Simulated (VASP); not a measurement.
Here is a VASP 6.6.1 calculation.

INCAR

```
ALGO = Normal
EDIFF = 1E-6
ENCUT = 520
GGA = PE
GGA_COMPAT = False
ISIF = 2
ISMEAR = -1
LASPH = True
LCHARG = False
LREAL = False
LWAVE = False
NBANDS = 99
NELM = 120
PREC = Accurate
SIGMA = 0.01
```

File KPOINTS:

```
Automatic mesh
0
Gamma
  1 1 1
  0.25 0.25 0.25
```

POSCAR

```
Hf7SiO15
1.0
   -0.8929106200      5.2124939800      5.2775973300
    4.2687115500      0.0000000000      5.2725637200
    5.1616221700      5.2124939800     -0.0050336100
Hf Si O
7 1 15
Direct
    0.4475904438      0.2617206190      0.0118744514
    0.9425847837      0.7776957124      0.5167536882
    0.0113594797      0.7732317885      0.9592787636
    0.5032113129      0.3143402052      0.4210583396
    0.0903447626      0.2052582668      0.4840599295
    0.5542938588      0.7392058937      0.9647083752
    0.9896043909      0.2246265145      0.0514744134
    0.4602919510      0.6929387983      0.5504081132
    0.1743139318      0.8289886630      0.5926740044
    0.6603385310      0.3384151171      0.0937968244
    0.0972065050      0.4069219380      0.1511118633
    0.6477609434      0.7665429874      0.6226485814
    0.3432978321      0.6499933333      0.9239868929
    0.8674375831      0.1506596732      0.4074609636
    0.4023861595      0.1149940361      0.3453791166
    0.9103642863      0.5859137204      0.8621152667
    0.3055207262      0.0383506978      0.0238131794
    0.0228813641      0.1292343529      0.8014102354
    0.5278092780      0.6421915336      0.3118273752
    0.1721906358      0.4595679751      0.4907555495
    0.6979171106      0.9690961168      0.9564717545
    0.4838326683      0.4022211497      0.6803545755
    0.9544550877      0.8698471310      0.2082098522
```

Potentials or basis: VASP PAW PBE potentials, release 64 (Hf_pv, Si, O).

Run with:

```console
$ cat potpaw_PBE.64/Hf_pv/POTCAR potpaw_PBE.64/Si/POTCAR potpaw_PBE.64/O/POTCAR > POTCAR
$ mpirun -np 1 vasp_std > vasp.out
```

(1) What does it give for the band gap on the k mesh?

(2) Estimate the largest force.

(3) What does it give for the pressure?

## Answers

(1) 0.57 eV.

(2) 0.418 eV/Å.

(3) -3.7 GPa.

Caveat: the k points lie up to 0.55 Å⁻¹ apart; spin-orbit coupling is left out, which moves the levels of the heavy elements.

Run time: the PBE single point behind this (23 atoms in its input) took 2 min of wall time on one MPI rank of Intel Xeon (Emerald Rapids). The host was shared with other jobs, which can slow a run.
